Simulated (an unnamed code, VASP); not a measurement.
# One calculation of BiSb3O2, two programs

The input INCAR:

```
SYSTEM = BiSb3O2
PREC = Accurate
ENCUT = 700
EDIFF = 1E-7
ISMEAR = 0
SIGMA = 0.1
LREAL = .False.
LASPH = .True.
NELM = 120
ALGO = Normal
ISIF = 3
LWAVE = .False.
LCHARG = .False.
GGA = PE
IBRION = 2
NSW = 90
EDIFFG = -0.04
GGA_COMPAT = .False.
NELMIN = 4
```

File KPOINTS:

```
regular mesh
0
Gamma
  3 3 4
  0 0 0
```

Contents of POSCAR:

```
BiSb3O2
1.0
    6.4083815700      0.0000000000      0.0000000000
   -3.2041907800      5.5498212300      0.0000000000
    0.0000000000      0.0000000000      3.7569256600
Sb Bi O
3 1 2
Direct
    0.0000000000      0.5000000000      0.0000000000
    0.5000000000      0.5000000000      0.0000000000
    0.5000000000      0.0000000000      0.0000000000
    0.0000000000      0.0000000000      0.5000000000
    0.6666666700      0.3333333300      0.5000000000
    0.3333333300      0.6666666700      0.5000000000
```

Input for the unnamed code:

```yaml
crystal:
  lattice:
    - [6.40838157, 0.0, 0.0]
    - [-3.20419078, 5.54982123, 0.0]
    - [0.0, 0.0, 3.75692566]
  atoms:
    - { symbol: Sb, position: [0.0, 0.5, 0.0] }
    - { symbol: Sb, position: [0.5, 0.5, 0.0] }
    - { symbol: Sb, position: [0.5, 0.0, 0.0] }
    - { symbol: Bi, position: [0.0, 0.0, 0.5] }
    - { symbol: O, position: [0.66666667, 0.33333333, 0.5] }
    - { symbol: O, position: [0.33333333, 0.66666667, 0.5] }
basis:
  ecutwfc: 420
kpoints:
  mp_grid: { grid: [3, 3, 4] }
hamiltonian:
  xc: pbe
scf:
  occupations: { method: gaussian, width: 0.1 }
  lower_state_search: "off"
output:
  forces: true
  stress: true
  eigenvalues: true
relax:
  adjacent_minimum: "off"
  f_tol: 0.04
  max_steps: 70
  cell: { stress_tol: 0.4 }
```

Change from the starting cell: species swapped into the DyB2Rh3 type (P6/mmm, No. 191).

Alike in both runs: task relaxation of cell and atoms; functional PBE; k mesh 3 × 3 × 4; occupations gaussian, width 0.1 eV; no spin polarisation.

```csv
,VASP,unnamed code
version,VASP 6.6.1,unnamed code
potentials or method,"VASP PAW PBE potentials, release 64 (Sb_d_GW, Bi_d, O)","scalar-relativistic, plane waves, PAW"
plane-wave cutoff (eV),700,420
valence electrons in the cell,72,72
```

VASP gave:

| Item | Value |
| --- | --- |
| gap on the k mesh at the Fermi level, each at its own relaxed structure (eV) | none |
| relaxed volume (Å³/atom) | 20.91 |
| relaxed length of the cell vector where the two differ most in proportion (Å) | 3.556 |

Task: Estimate the unnamed code's values.

Result: gap on the k mesh at the Fermi level, each at its own relaxed structure (eV): none; relaxed volume (Å³/atom): 20.97; relaxed length of the cell vector where the two differ most in proportion (Å): 3.563.

A gap of «none» marks a metal or a gap that the smearing closes.

The k mesh is coarse, so the values compare programs but aren't converged. Neither program's run includes spin-orbit coupling.

How long it took:

|  | unnamed code | VASP |
| --- | --- | --- |
| wall time | 13 s | not given |
| run on | 1 thread | 1 core |
| processor | Intel Xeon Platinum 8488C (Sapphire Rapids) | Intel Xeon Platinum 8375C (Ice Lake) |
| launch command | `dft run input.yaml --threads 1 --pin off --max-ram 2560MiB --backend cpu --events-out ev --progress --plain --runs-dir out` | `mpirun -np 1 vasp_std > vasp.out` |

Each run was timed once on a shared host, so it is rough. The unnamed code's time covers its whole relaxation, of 5 steps. The unnamed code was a development build. These times show the scale of the cost.
